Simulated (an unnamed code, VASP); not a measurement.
## Two plane-wave programs on CuNi2

```xyz
3
Lattice="0.0000 2.5081 2.5081 2.5081 0.0000 2.5081 2.5081 2.5081 0.0000" Properties=species:S:1:pos:R:3 pbc="T T T"
Cu    0.0000    0.0000    0.0000
Ni    1.2540    1.2540    1.2540
Ni    3.7621    3.7621    3.7621
```

Alike in both runs: task relaxation of cell and atoms; functional PBE; k mesh 6 × 6 × 6; occupations gaussian, width 0.1 eV; collinear spin.

|  | VASP | unnamed code |
| --- | --- | --- |
| version | VASP 6.6.1 | unnamed code |
| potentials or method | VASP PAW PBE potentials, release 64 (Cu, Ni), cutoff 600 eV | scalar-relativistic, plane waves, PAW |
| valence electrons in the cell | 31 | 55 |

|  | VASP | unnamed code | unnamed code less VASP |
| --- | --- | --- | --- |
| gap on the k mesh at the Fermi level, each at its own relaxed structure (eV) | none | none | - |
| net moment per atom (μB) | 0.31 | 0.32 | +0.010 |
| size of the moment on the site where the two differ most (μB) | 0.46 | 0.48 | +0.022 |
| relaxed volume (Å³/atom) | 13.37 | 13.31 | -0.066 |
| relaxed cell length with the largest relative difference (Å) | 3.842 | 3.836 | -0.0063 |

Site moments also hang on the region over which each program counts them. A gap of «none» marks a metal or a gap that the smearing closes. VASP's potentials hold 31 valence electrons a cell and the unnamed code's 55, so a difference there can come from the potentials and not from the codes.

The k mesh is coarse, so the values compare programs but aren't converged. Noted on VASP's run: the volume moved by over 15 %.

Cost of the runs:

|  | VASP | unnamed code |
| --- | --- | --- |
| wall time | not given | 29 s |
| run on | 1 core | 1 thread |
| processor | Intel Xeon 6975P-C | Arm Neoverse V1 |
| launch command | `mpirun -np 1 vasp_std > vasp.out` | `dft run input.yaml --threads 1 --pin off --max-ram 2560MiB --backend cpu --events-out ev --progress --plain --runs-dir out` |

Each run was timed once on a shared host, so it is rough. The unnamed code's time covers its whole relaxation, of 8 steps. The unnamed code was a development build.
